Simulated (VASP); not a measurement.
Here is a VASP 6.6.1 calculation.

File INCAR:

```
PREC = Accurate
ENCUT = 400
EDIFF = 1E-6
ISMEAR = -1
SIGMA = 0.05
LREAL = False
LASPH = True
NELM = 120
ALGO = Normal
ISIF = 2
LWAVE = False
LCHARG = True
GGA = PS
LELF = True
LVHAR = True
NELECT = 116.0
NBANDS = 74
GGA_COMPAT = False
```

File KPOINTS:

```
Automatic mesh
0
Gamma
  2 2 2
  0.5 0.5 0.5
```

The input POSCAR:

```
Na7SnBr8
1.0
   11.8541040000      0.0000000000      0.0000000000
    0.0000000000      5.9270520000      0.0000000000
    0.0000000000      0.0000000000      5.9270520000
Br Na Sn
8 7 1
Direct
    0.2523950000      0.0176790000      0.0123710000
    0.7577430000      0.9967240000      0.0042820000
    0.9867190000      0.4938330000      0.9910070000
    0.4992240000      0.4996820000      0.9982840000
    0.0078450000      0.0027790000      0.4989270000
    0.5023830000      0.9801370000      0.5057490000
    0.2538400000      0.5040100000      0.4773890000
    0.7478520000      0.4996750000      0.5020680000
    0.9995400000      0.0034070000      0.9930290000
    0.4954510000      0.0239850000      0.9939900000
    0.2458730000      0.4975870000      0.0086310000
    0.7503930000      0.5028420000      0.0065400000
    0.2408730000      0.0143390000      0.5095650000
    0.7624390000      0.0055160000      0.5008700000
    0.0075920000      0.4974950000      0.4855500000
    0.4992170000      0.4867900000      0.5014430000
```

Potentials or basis: VASP PAW PBE potentials, release 64 (Br, Na_pv, Sn_d).

Launch:

```bash
$ cat potpaw_PBE.64/Br/POTCAR potpaw_PBE.64/Na_pv/POTCAR potpaw_PBE.64/Sn_d/POTCAR > POTCAR
$ mpirun -np 1 vasp_std > vasp.out
```

Problem. What does it give for the largest force?

Solution. 0.800 eV/Å.

Forces in eV/Å, atoms in the order of the input:
```
Br  -0.087 -0.183 -0.074
Br  -0.176  0.059 -0.029
Br   0.208  0.095 -0.050
Br   0.017  0.168 -0.038
Br  -0.152 -0.068 -0.049
Br   0.000  0.053 -0.100
Br   0.703  0.073  0.374
Br  -0.682  0.002  0.053
Na   0.108 -0.082  0.051
Na   0.121 -0.290  0.111
Na  -0.148  0.182 -0.304
Na  -0.036 -0.030 -0.046
Na   0.198 -0.117  0.022
Na  -0.009 -0.066  0.029
Na  -0.131  0.045  0.061
Sn   0.066  0.159 -0.010
```

Caveat: the cell carries a net charge on a neutralising background, which shifts energy and pressure; the PAW data sets were made with another functional, which shifts forces and pressure a little.

The PBEsol single point behind this (16 atoms in its input) needed 2 min of wall time on one MPI rank of Intel Xeon 8481C. The host was shared, so the time is rough.
